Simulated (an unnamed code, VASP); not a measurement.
Two plane-wave programs on C

File INCAR:

```
SYSTEM = C
  ALGO = Normal
  DIPOL = 0.5 0.5 0.231
  EDIFF = 1E-6
  ENCUT = 520
  GGA = PE
  GGA_COMPAT = .FALSE.
  IDIPOL = 3
  ISIF = 2
  ISMEAR = 0
  IVDW = 12
  LASPH = .TRUE.
  LCHARG = .TRUE.
  LDIPOL = .TRUE.
  LELF = .TRUE.
  LREAL = .FALSE.
  LVACPOTAV = .TRUE.
  LVHAR = .TRUE.
  LWAVE = .FALSE.
  NBANDS = 26
  NELM = 120
  NELMDL = -8
  PREC = Accurate
  SIGMA = 0.1
```

File KPOINTS:

```
k-points
0
G
  6 6 1
  0 0 0
```

File POSCAR:

```
C
1.0
    4.9313354216      0.0000000001      0.0000000000
   -2.4656677109      4.2706617497      0.0000000000
    0.0000000000      0.0000000000     17.3000330561
C
8
Direct
    0.3333333333      0.1666666667      0.2312153418
    0.3333333333      0.6666666667      0.2312153418
    0.8333333333      0.1666666667      0.2312153418
    0.8333333333      0.6666666667      0.2312153418
    0.1666666667      0.3333333333      0.2312134310
    0.1666666667      0.8333333333      0.2312134310
    0.6666666667      0.3333333333      0.2312134310
    0.6666666667      0.8333333333      0.2312134310
```

Input for the unnamed code:

```yaml
crystal:
  lattice:
    - [4.9313354216, 1.0e-10, 0.0]
    - [-2.4656677109, 4.2706617497, 0.0]
    - [0.0, 0.0, 17.3000330561]
  atoms:
    - { symbol: C, position: [0.3333333333, 0.1666666667, 0.2312153418] }
    - { symbol: C, position: [0.3333333333, 0.6666666667, 0.2312153418] }
    - { symbol: C, position: [0.8333333333, 0.1666666667, 0.2312153418] }
    - { symbol: C, position: [0.8333333333, 0.6666666667, 0.2312153418] }
    - { symbol: C, position: [0.1666666667, 0.3333333333, 0.231213431] }
    - { symbol: C, position: [0.1666666667, 0.8333333333, 0.231213431] }
    - { symbol: C, position: [0.6666666667, 0.3333333333, 0.231213431] }
    - { symbol: C, position: [0.6666666667, 0.8333333333, 0.231213431] }
basis:
  ecutwfc: 420
kpoints:
  mp_grid: { grid: [6, 6, 1] }
hamiltonian:
  xc: pbe
  dispersion: d3bj
scf:
  occupations: { method: gaussian, width: 0.1 }
output:
  forces: true
  eigenvalues: true
efield:
  axis: 3
  dipole_correction: true
  ramp_width: 0.04
```

Alike in both runs: task single point; functional PBE; dispersion D3(BJ); k mesh 6 × 6 × 1; occupations gaussian, width 0.1 eV; no spin polarisation.

|  | VASP | unnamed code |
| --- | --- | --- |
| version | VASP 6.6.1 | unnamed code |
| potentials or method | VASP PAW PBE potentials, release 64 (C) | scalar-relativistic, plane waves, PAW |
| plane-wave cutoff (eV) | 520 | 420 |
| valence electrons in the cell | 32 | 32 |

|  | VASP | unnamed code | unnamed code less VASP |
| --- | --- | --- | --- |
| gap on the k mesh at the Fermi level (eV) | none | none | - |
| work function, face that differs most (eV) | 4.24 | 4.24 | -0.001 |

A gap of «none» marks a metal or a gap that the smearing closes. The unnamed code's warnings: structure snapped to symmetry.

Cost of the runs:

|  | unnamed code | VASP |
| --- | --- | --- |
| wall time | 3.9 s | not given |
| run on | 1 thread | 1 core |
| processor | Arm Neoverse V1 | Intel Xeon 8259CL |
| launch command | `dft run input.yaml --threads 1 --pin off --max-ram 3072MiB --backend cpu --events-out ev --progress --plain --runs-dir out` | `mpirun -np 1 vasp_std > vasp.out` |

Each time is that of a single run on a shared host, so it is rough. A time includes anything else that the run computed. The unnamed code was a development build. These times show the scale of the cost.
